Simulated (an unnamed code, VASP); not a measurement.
Two plane-wave programs on Os

```
CELL_PARAMETERS angstrom
2.73887 0.00000 0.00000
-1.36944 2.37193 0.00000
0.00000 0.00000 4.32014
ATOMIC_POSITIONS crystal
Os 0.33333 0.66667 0.25000
Os 0.66667 0.33333 0.75000
```

Alike in both runs: functional r2SCAN; k mesh 24 × 24 × 14; occupations fermi-dirac, width 0.15 eV; no spin polarisation.

The unnamed code relaxed the structure, and its values are those at the end. VASP's run is a single point on that final structure, the one shown.

|  | VASP | unnamed code |
| --- | --- | --- |
| version | VASP 6.6.1 | unnamed code |
| potentials or method | VASP PAW PBE potentials, release 64 (Os) | scalar-relativistic, plane waves, PAW |
| plane-wave cutoff (eV) | 520 | 600 |
| valence electrons in the cell | 16 | 32 |

VASP gave:

* gap on the k mesh at the Fermi level (eV): none
* pressure (GPa): 0.7

Problem. What did the unnamed code give for the same quantities?

Solution. gap on the k mesh at the Fermi level (eV): none; pressure (GPa): 0.0.

VASP's potentials were made for PBE, not for r2SCAN. A gap of «none» marks a metal or a gap that the smearing closes. VASP's potentials hold 16 valence electrons a cell and the unnamed code's 32, so a difference there can come from the potentials and not from the codes.

Neither program's run includes spin-orbit coupling.

Run times:

- unnamed code: 13 s of wall time on 4 threads of an AMD EPYC 9R45 (Zen 5), started by `dft run input.yaml --threads 4 --pin off --max-ram 10240MiB --backend cpu --events-out ev --progress --plain --runs-dir out`.

Each time is that of a single run on a shared host, so it is rough. The unnamed code's time covers its whole relaxation, of 4 steps. The unnamed code was a development build. These times show the scale of the cost.
